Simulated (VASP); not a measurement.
Write the native input for VASP 6.6.1 that does the following.

| Quantity | Value |
| --- | --- |
| Task | relaxation of cell and atoms |
| Functional | r2SCAN |
| Potentials or basis | VASP PAW PBE potentials, release 64 (Si, C) |
| Cutoff | 660 eV |
| k mesh | 10 × 10 × 10 |
| Occupations | gaussian, width 0.02 eV |
| Spin | no spin polarisation |
| Target pressure | 125 GPa |
| Dipole correction | no |
| Further INCAR settings | ALGO = Normal; EDIFF = 1e-07; IBRION = 2; EDIFFG = -0.002; NSW = 100; ISIF = 3 |

The system is SiC.

```
Si C
1.0
     0.00000    2.17900    2.17900
     2.17900    0.00000    2.17900
     2.17900    2.17900    0.00000
Si C
1 1
Cartesian
  0.0000 0.0000 0.0000
  1.0895 1.0895 1.0895
```

One way to write it, as run:

POSCAR

```
SiC
1.0
    0.0000000000      2.1790000000      2.1790000000
    2.1790000000      0.0000000000      2.1790000000
    2.1790000000      2.1790000000      0.0000000000
Si C
1 1
Direct
    0.0000000000      0.0000000000      0.0000000000
    0.2500000000      0.2500000000      0.2500000000
```

INCAR.step1

```
SYSTEM = SiC
ALGO = Normal ; EDIFF = 1E-5
EDIFFG = -0.005 ; ENCUT = 660
GGA = PE ; GGA_COMPAT = .False.
IBRION = 2 ; ISIF = 3
ISMEAR = 0 ; LASPH = .True.
LCHARG = .False. ; LREAL = .False.
LWAVE = .True. ; NELM = 120
NELMIN = 4 ; NSW = 100
PREC = Accurate ; SIGMA = 0.02
```

INCAR.step2

```
SYSTEM = SiC
ALGO = Normal ; EDIFF = 1E-7
EDIFFG = -0.002 ; ENCUT = 660
GGA_COMPAT = .False. ; IBRION = 2
ISIF = 3 ; ISMEAR = 0
ISTART = 1 ; LASPH = .True.
LCHARG = .False. ; LMIXTAU = .True.
LREAL = .False. ; LWAVE = .False.
METAGGA = R2SCAN ; NELM = 120
NELMIN = 4 ; NSW = 100
PREC = Accurate ; PSTRESS = 1250.0
SIGMA = 0.02
```

KPOINTS

```
k-points
0
Gamma
  10 10 10
  0 0 0
```

Potentials or basis: VASP PAW PBE potentials, release 64 (Si, C).

The run is started by

```sh
$ cat potpaw_PBE.64/Si/POTCAR potpaw_PBE.64/C/POTCAR > POTCAR
$ cp INCAR.step1 INCAR
$ mpirun -np 1 vasp_std > vasp.out
$ cp INCAR.step2 INCAR
$ mpirun -np 1 vasp_std > vasp.out
```

Results of the run:

| Quantity | Value |
| --- | --- |
| Relaxed volume | 7.58 Å³/atom |
| Relaxed cell | a = 2.778 Å, b = 2.778 Å, c = 2.778 Å, α = 60.00°, β = 60.00°, γ = 60.00° |
| Space group after relaxing (to 0.1 Å) | F-43m (No. 216) |
| Energy change on relaxing (the run minimises the enthalpy) | +835.7 meV/atom |
| Ionic steps | 20 |
| Pressure after relaxing | 125.0 GPa |
| Band gap on the k mesh | 1.47 eV (least direct gap 5.38 eV) |

Caveat: the cell is relaxed towards a set pressure, so the run minimises the enthalpy, not the energy; the volume moved by over 15 % at a fixed basis, so the end points are rough; the PAW data sets were made with another functional, which shifts forces and pressure a little.

It took 10 min on 1 thread of Intel Xeon 8481C, on a shared host, peak memory 0.18 GiB.
